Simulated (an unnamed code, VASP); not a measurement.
## La in VASP and in the unnamed code

The input INCAR:

```
SYSTEM = La
PREC = Accurate
ENCUT = 520
EDIFF = 1E-8
ISMEAR = -1
SIGMA = 0.05
LREAL = .FALSE.
LASPH = .TRUE.
NELM = 150
ALGO = Normal
ISIF = 2
LWAVE = .FALSE.
LCHARG = .FALSE.
MAGMOM = 0 0 0 0 0 0
LORBIT = 11
LSORBIT = .TRUE.
GGA_COMPAT = .FALSE.
LORBMOM = .TRUE.
LMAXMIX = 6
GGA = PE
LEFG = .TRUE.
NBANDS = 34
```

File KPOINTS:

```
regular mesh
0
G
  10 10 6
  0 0 0
```

File POSCAR:

```
La
1.0
    3.7500000000      0.0000000000      0.0000000000
   -1.8750000000      3.2475952642      0.0000000000
    0.0000000000      0.0000000000      6.0700000000
La
2
Direct
    0.3333333333      0.6666666667      0.2500000000
    0.6666666667      0.3333333333      0.7500000000
```

Input for the unnamed code:

```yaml
crystal:
  lattice:
    - [3.75, 0.0, 0.0]
    - [-1.875, 3.2475952642, 0.0]
    - [0.0, 0.0, 6.07]
  atoms:
    - { symbol: La, position: [0.3333333333, 0.6666666667, 0.25] }
    - { symbol: La, position: [0.6666666667, 0.3333333333, 0.75] }
kpoints:
  mp_grid: { grid: [10, 10, 6] }
scf:
  occupations: { method: fermi_dirac, width: 0.05 }
hamiltonian:
  xc: pbe
  pseudopotentials: { kind: paw_fr }
output:
  forces: true
  stress: true
  populations: true
  efg: { quadrupole_moments_barn: { La: 0.206 }, contact_densities: true }
magnetization:
  noncollinear: true
  spin_orbit: true
```

Alike in both runs: task electric field gradients; functional PBE; k mesh 10 × 10 × 6; occupations fermi-dirac, width 0.05 eV; non-collinear spin, spin-orbit coupling.

|  | VASP | unnamed code |
| --- | --- | --- |
| version | VASP 6.6.1 | unnamed code |
| potentials or method | VASP PAW PBE potentials, release 64 (La) | plane-wave PAW |
| plane-wave cutoff (eV) | 520 | 420 |
| valence electrons in the cell | 22 | 22 |

```tsv
	VASP	unnamed code	unnamed code less VASP
pressure (GPa)	0.4	0.4	+0.01
size of Vzz on the site where it differs most (V/Å²)	7.0	5.6	-1.40
```

Time and hardware:

- unnamed code: 72 s of wall time on 1 thread of an Arm Neoverse N1, started by `dft run input.yaml --threads 1 --pin off --max-ram 3072MiB --backend cpu --events-out ev --progress --plain --runs-dir out`.

Each time is that of a single run on a shared host, so it is rough. A time includes anything else that the run computed. The unnamed code was a development build. These times show the scale of the cost.
